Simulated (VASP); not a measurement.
# SiBr5 (P6/mmm) in VASP: single point with PBE

Aim: the single point of SiBr5 with PBE.

All numbers are computed with VASP 6.6.1; they aren't measurements. Logs are shortened: lines on timing, memory, paths and dates and some standing lists are left out, and cuts for length are marked.

## Step 1: The cell of the first run

Symmetry: P6/mmm, No. 191, hexagonal system. The conventional cell has a = 4.613 Å, b = 4.613 Å, c = 11.227 Å, α = 90.00°, β = 90.00°, γ = 120.00°. Si (site symmetry 6/mmm) has 6 Br at 2.66 Å within 3.5 Å. Br (site symmetry mmm) has 4 Br at 2.31 Å within 3.0 Å. Within 3.5 Å of Br (site symmetry -6m2) lie 3 Br at 2.66 Å and 3 Si at 2.66 Å.

The cell was generated, and may not be a known phase.

## Step 2: Single point, PBE

File INCAR:

```
PREC = Accurate
ENCUT = 520
EDIFF = 1E-7
ISMEAR = 0
SIGMA = 0.1
LREAL = False
LASPH = True
NELM = 100
ALGO = Normal
ISIF = 2
LWAVE = False
LCHARG = False
GGA = PE
NBANDS = 28
```

File KPOINTS:

```
regular mesh
0
Gamma
  6 6 2
```

File POSCAR:

```
SiBr5
1.0
    4.6132414700      0.0000000000      0.0000000000
   -2.3066207400      3.9951843100      0.0000000000
    0.0000000000      0.0000000000     11.2269543400
Si Br
1 5
Direct
    0.0000000000      0.0000000000      0.5000000000
    0.5000000000      0.0000000000      0.0000000000
    0.0000000000      0.5000000000      0.0000000000
    0.5000000000      0.5000000000      0.0000000000
    0.3333333300      0.6666666700      0.5000000000
    0.6666666700      0.3333333300      0.5000000000
```

Potentials or basis: VASP PAW PBE potentials, release 64 (Si, Br).

Command:

```bash
cat potpaw_PBE.64/Si/POTCAR potpaw_PBE.64/Br/POTCAR > POTCAR
mpirun -np 1 vasp_std > vasp.out
```

OUTCAR:

```text
PREC = Accurate
   ENCUT = 520
   EDIFF = 1E-7
   ISMEAR = 0
   LREAL = False
   LASPH = True
   NELM = 100
   ISIF = 2
   GGA = PE

 ion  position               nearest neighbor table
   1  0.000  0.000  0.500-   5 2.66   6 2.66   6 2.66   5 2.66   6 2.66   5 2.66
   2  0.500  0.000  0.000-   3 2.31   3 2.31   4 2.31   4 2.31
   3  0.000  0.500  0.000-   4 2.31   4 2.31   2 2.31   2 2.31
   4  0.500  0.500  0.000-   3 2.31   3 2.31   2 2.31   2 2.31
   5  0.333  0.667  0.500-   6 2.66   1 2.66   6 2.66   1 2.66   1 2.66   6 2.66
   6  0.667  0.333  0.500-   5 2.66   1 2.66   5 2.66   1 2.66   1 2.66   5 2.66

  LATTYP: Found a hexagonal cell.
 ALAT       =     4.6132414700
 C/A-ratio  =     2.4336368285

  Lattice vectors:

 A1 = (   4.6132414700,   0.0000000000,   0.0000000000)
 A2 = (  -2.3066207400,   3.9951843100,   0.0000000000)
 A3 = (   0.0000000000,   0.0000000000,  11.2269543400)

Analysis of symmetry for initial positions (statically):
=====================================================================
 Subroutine PRICEL returns:
 Original cell was already a primitive cell.

 Routine SETGRP: Setting up the symmetry group for a
 hexagonal supercell.

 Subroutine GETGRP returns: Found 24 space group operations
 (whereof 24 operations were pure point group operations)
 out of a pool of 24 trial point group operations.

The static configuration has the point symmetry D_6h.

Analysis of symmetry for dynamics (positions and initial velocities):
=====================================================================
 Subroutine PRICEL returns:
 Original cell was already a primitive cell.

 Routine SETGRP: Setting up the symmetry group for a
 hexagonal supercell.

 Subroutine GETGRP returns: Found 24 space group operations
 (whereof 24 operations were pure point group operations)
 out of a pool of 24 trial point group operations.

The dynamic configuration has the point symmetry D_6h.

 Subroutine INISYM returns: Found 24 space group operations
 (whereof 24 operations are pure point group operations),
 and found     1 'primitive' translations

----------------------------------------------------------------------------------------

                                     Primitive cell

  volume of cell :     206.9212

  direct lattice vectors                    reciprocal lattice vectors
     4.613241470  0.000000000  0.000000000     0.216767322  0.125150672  0.000000000
    -2.306620740  3.995184310  0.000000000     0.000000000  0.250301343  0.000000000
     0.000000000  0.000000000 11.226954340     0.000000000  0.000000000  0.089071352

  length of vectors
     4.613241470  4.613241475 11.226954340     0.250301344  0.250301343  0.089071352

  position of ions in fractional coordinates (direct lattice)
     0.000000000  0.000000000  0.500000000
     0.500000000  0.000000000  0.000000000
     0.000000000  0.500000000  0.000000000
     0.500000000  0.500000000  0.000000000
     0.333333330  0.666666670  0.500000000
     0.666666670  0.333333330  0.500000000

  ion indices of the primitive-cell ions
   primitive index   ion index
                 1           1
                 2           2
                 3           3
                 4           4
                 5           5
                 6           6

----------------------------------------------------------------------------------------

 KPOINTS: regular mesh

Automatic generation of k-mesh.
 Grid dimensions read from file:
 generate k-points for:    6    6    2

 Generating k-lattice:

  Cartesian coordinates                     Fractional coordinates (reciprocal lattice)
     0.036127887  0.020858445  0.000000000     0.166666667  0.000000000  0.000000000
     0.000000000  0.041716891  0.000000000     0.000000000  0.166666667  0.000000000
     0.000000000  0.000000000  0.044535676     0.000000000  0.000000000  0.500000000

  Length of vectors
     0.041716891  0.041716891  0.044535676

  Shift w.r.t. Gamma in fractional coordinates (k-lattice)
     0.000000000  0.000000000  0.000000000

 Subroutine IBZKPT returns following result:
 ===========================================

 Found     14 irreducible k-points:

 Following reciprocal coordinates:
            Coordinates               Weight
  0.000000  0.000000  0.000000      1.000000
  0.166667  0.000000  0.000000      6.000000
  0.333333  0.000000  0.000000      6.000000
  0.500000  0.000000  0.000000      3.000000
  0.166667  0.166667  0.000000      6.000000
  0.333333  0.166667  0.000000     12.000000
  0.333333  0.333333  0.000000      2.000000
  0.000000  0.000000  0.500000      1.000000
  0.166667  0.000000  0.500000      6.000000
  0.333333  0.000000  0.500000      6.000000
  0.500000  0.000000  0.500000      3.000000
  0.166667  0.166667  0.500000      6.000000
  0.333333  0.166667  0.500000     12.000000
  0.333333  0.333333  0.500000      2.000000
   k-points           NKPTS =     14   k-points in BZ     NKDIM =     14   number of bands    NBANDS=     28
   number of dos      NEDOS =    301   number of ions     NIONS =      6
   total plane-waves  NPLWV = 108864
   dimension x,y,z NGX =    36 NGY =   36 NGZ =   84
   dimension x,y,z NGXF=    72 NGYF=   72 NGZF=  168
   ions per type =               1   5
   NGX,Y,Z   is equivalent  to a cutoff of  12.97, 12.97, 12.44 a.u.
   NGXF,Y,Z  is equivalent  to a cutoff of  25.95, 25.95, 24.88 a.u.
 SYSTEM =  unknown system
   PREC   = accura    normal or accurate (medium, high low for compatibility)
   ISTART =      0    job   : 0-new  1-cont  2-samecut
   ICHARG =      2    charge: 1-file 2-atom 10-const
   ISPIN  =      1    spin polarized calculation?
   LNONCOLLINEAR =      F non collinear calculations
   LSORBIT =      F    spin-orbit coupling
   LASPH  =      T    aspherical Exc in radial PAW
   ENCUT  =  520.0 eV  38.22 Ry    6.18 a.u.   8.58  8.58 20.87*2*pi/ulx,y,z
   NELM   =    100;   NELMIN=  2; NELMDL= -5     # of ELM steps
   EDIFF  = 0.1E-06   stopping-criterion for ELM
   LREAL  =      F    real-space projection
   EDIFFG = 0.1E-05   stopping-criterion for IOM
   NSW    =      0    number of steps for IOM
   IBRION =     -1    ionic relax: 0-MD 1-quasi-New 2-CG
   NFREE  =      0    steps in history (QN), initial steepest desc. (CG)
   ISIF   =      2    stress and relaxation
   ISYM   =      2    0-nonsym 1-usesym 2-fastsym
   POTIM  = 0.5000    time-step for ionic-motion
   TEBEG  =    0.0;   TEEND  =   0.0 temperature during run
   PSTRESS=    0.0 pullay stress
   NELECT =      39.0000    total number of electrons
   NUPDOWN=      -1.0000    fix difference up-down
   EMIN   =  10.00;   EMAX   =-10.00  energy-range for DOS
   EFERMI =   0.00;   METHOD = LEGACY
   ISMEAR =     0;   SIGMA  =   0.10  broadening in eV -4-tet -1-fermi 0-gaus
   EFERMI_NEDOS =   21; number of points for ismear=-14 and -15
   IALGO  =     38    algorithm
   IMIX   =      4    mixing-type and parameters
     AMIX     =   0.40;   BMIX     =  1.00
     AMIX_MAG =   1.60;   BMIX_MAG =  1.00
  volume/ion in A,a.u.               =      34.49       232.73
  Fermi-wavevector in a.u.,A,eV,Ry     =   0.938631  1.773755 11.987106  0.881027
  Thomas-Fermi vector in A             =   2.065862
   LORBIT       =      0    0 simple, 1 ext, 2 COOP (PROOUT), +10 PAW based schemes
   GGA     = PE    functional components
   LHFCALC =     F    Hartree Fock is set to
   AEXX    =    0.0000 exact exchange contribution
   IVDW    =     0    specifies the selected vdW correction
   LEPSILON=     F    determine dielectric tensor
   LRPA    =     F    only Hartree local field effects (RPA)
 non-spin polarized calculation
 Gauss-broadening in eV      SIGMA  =   0.10
  energy-cutoff  :      520.00
  volume of cell :      206.92
 maximum number of plane-waves:      5598
 NGX is ok and might be reduce to    36

 number of electron      38.9999990 magnetization

 Free energy of the ion-electron system (eV)
  ---------------------------------------------------
  ext. energy  EPLUGINS =         0.00000000
  ---------------------------------------------------
  free energy    TOTEN  =        -3.97243782 eV

  energy without entropy =       -3.93353916  energy(sigma->0) =       -3.95298849

 E-fermi :   1.9376     XC(G=0):  -6.9696

 val. band max:        1.9088310392   @ k =   0.3333   0.3333   0.5000
 cond. band min:       1.9658510574   @ k =   0.3333   0.1667   0.5000
 fundamental gap:      0.0570200183
 Fermi energy:         1.9375751289

 k-point     1 :       0.0000    0.0000    0.0000
  band No.  band energies     occupation
      1     -19.3984      2.00000
      2     -15.8258      2.00000
      3     -12.6246      2.00000
      4     -12.6246      2.00000
      5     -11.8755      2.00000
      6     -10.5711      2.00000
[... 20 lines left out ...]
     27       7.3162      0.00000
     28       8.1375      0.00000

 k-point     2 :       0.1667    0.0000    0.0000
  band No.  band energies     occupation
      1     -19.1973      2.00000
      2     -15.6499      2.00000
      3     -13.9702      2.00000
      4     -12.7628      2.00000
      5     -12.2328      2.00000
      6      -9.1799      2.00000
[... 20 lines left out ...]
     27       7.1622      0.00000
     28       7.5837      0.00000

 k-point     3 :       0.3333    0.0000    0.0000
  band No.  band energies     occupation
      1     -18.6324      2.00000
      2     -15.6504      2.00000
      3     -15.1674      2.00000
      4     -13.0366      2.00000
      5     -13.0063      2.00000
      6      -8.0211      2.00000
[... 20 lines left out ...]
     27       6.9411      0.00000
     28       7.4472      0.00000

 k-point     4 :       0.5000    0.0000    0.0000
  band No.  band energies     occupation
      1     -18.1061      2.00000
      2     -16.5672      2.00000
      3     -14.7331      2.00000
      4     -13.6163      2.00000
      5     -13.1153      2.00000
      6      -7.8339      2.00000
[... 20 lines left out ...]
     27       6.8254      0.00000
     28       7.1977      0.00000

 k-point     5 :       0.1667    0.1667    0.0000
  band No.  band energies     occupation
      1     -18.8077      2.00000
      2     -15.3159      2.00000
      3     -15.2221      2.00000
      4     -13.0265      2.00000
      5     -12.8043      2.00000
      6      -7.8855      2.00000
[... 20 lines left out ...]
     27       7.0317      0.00000
     28       8.0816      0.00000

 k-point     6 :       0.3333    0.1667    0.0000
  band No.  band energies     occupation
      1     -18.1291      2.00000
      2     -16.4910      2.00000
      3     -14.7568      2.00000
      4     -13.5669      2.00000
      5     -13.2864      2.00000
      6      -7.2869      2.00000
[... 153 lines left out ...]
      5     -13.1153      2.00000
      6      -7.8339      2.00000
[... 20 lines left out ...]
     27       7.0572      0.00000
     28       7.1820      0.00000

 k-point    12 :       0.1667    0.1667    0.5000
  band No.  band energies     occupation
      1     -18.8077      2.00000
      2     -15.3158      2.00000
      3     -15.2220      2.00000
      4     -13.0265      2.00000
      5     -12.8043      2.00000
      6      -7.8855      2.00000
[... 20 lines left out ...]
     27       7.0324      0.00000
     28       7.9864      0.00000

 k-point    13 :       0.3333    0.1667    0.5000
  band No.  band energies     occupation
      1     -18.1291      2.00000
      2     -16.4910      2.00000
      3     -14.7568      2.00000
      4     -13.5669      2.00000
      5     -13.2864      2.00000
      6      -7.2869      2.00000
[... 20 lines left out ...]
     27       7.5465      0.00000
     28       7.6322      0.00000

 k-point    14 :       0.3333    0.3333    0.5000
  band No.  band energies     occupation
      1     -17.3727      2.00000
      2     -17.3727      2.00000
      3     -14.1819      2.00000
      4     -14.1819      2.00000
      5     -13.4907      2.00000
      6      -7.7780      2.00000
[... 20 lines left out ...]
     27       7.2633      0.00000
     28       7.9408      0.00000

------------------------ aborting loop because EDIFF is reached ----------------------------------------

  FORCE on cell =-STRESS in cart. coord.  units (eV):
  Direction    XX          YY          ZZ          XY          YZ          ZX
  --------------------------------------------------------------------------------------
  -------------------------------------------------------------------------------------
  Total       51.4482574     51.4482575     -0.1032848     -0.0000001      0.0000000      0.0000000
  in kB      398.3605180    398.3605186     -0.7997273     -0.0000005      0.0000000      0.0000000
  external PRESSURE =     265.3071031 kB  Pullay stress =       0.0000000 kB

 VOLUME and BASIS-vectors are now :
 -----------------------------------------------------------------------------
  energy-cutoff  :      520.00
  volume of cell :      206.92
      direct lattice vectors                 reciprocal lattice vectors
     4.613241470  0.000000000  0.000000000     0.216767322  0.125150672  0.000000000
    -2.306620740  3.995184310  0.000000000     0.000000000  0.250301343  0.000000000
     0.000000000  0.000000000 11.226954340     0.000000000  0.000000000  0.089071352

 POSITION                                       TOTAL-FORCE (eV/Angst)
 -----------------------------------------------------------------------------------
      0.00000      0.00000      5.61348         0.000000      0.000000      0.000000
      2.30662      0.00000      0.00000         0.000000      0.000000      0.000000
     -1.15331      1.99759      0.00000         0.000000      0.000000      0.000000
      1.15331      1.99759      0.00000         0.000000      0.000000      0.000000
     -0.00000      2.66346      5.61348        -0.000000      0.000000      0.000000
      2.30662      1.33173      5.61348         0.000000     -0.000000      0.000000
 -----------------------------------------------------------------------------------
    total drift:                                0.000000     -0.000000     -0.000000

  FREE ENERGIE OF THE ION-ELECTRON SYSTEM (eV)
  ---------------------------------------------------
  free  energy   TOTEN  =        -3.9724378213 eV

  energy  without entropy=       -3.9335391571  energy(sigma->0) =       -3.95298849
```

Run time: 67 s. Hardware: 1 thread of Intel Xeon 8481C, shared host; peak memory 0.31 GiB.

Results:

```yaml
Free_energy: -3.9724 eV
Pressure: 26.5 GPa
Band_gap_on_the_k_mesh: zero (an odd number of electrons rules out a gap without spin polarisation)
```

Stress tensor (GPa, compression positive):
```
39.84  0.00  0.00
 0.00 39.84  0.00
 0.00  0.00 -0.08
```

Levels at points of the mesh, in eV from the Fermi level:
```
           k point  band 17  band 18  band 19  band 20  band 21  band 22  band 23  band 24
(0.00, 0.00, 0.00)    -2.13    -1.60     1.56     1.70     2.74     3.37     4.47     4.63
(0.50, 0.00, 0.00)    -2.39    -1.95    -1.12    -0.56     0.25     2.94     3.47     4.24
(0.00, 0.00, 0.50)    -2.13    -1.60     1.50     1.96     2.96     3.35     3.37     4.46
(0.50, 0.00, 0.50)    -2.39    -1.95    -1.12    -0.56     0.25     2.94     3.50     4.59
```

Caveat: the stress differs along the axes, from -0 to 40 GPa; an odd number of electrons without spin polarisation forces a metal; a magnetic or distorted state may lie lower.

The gap in the log of VASP goes by the Fermi energy; the results here count the filled bands.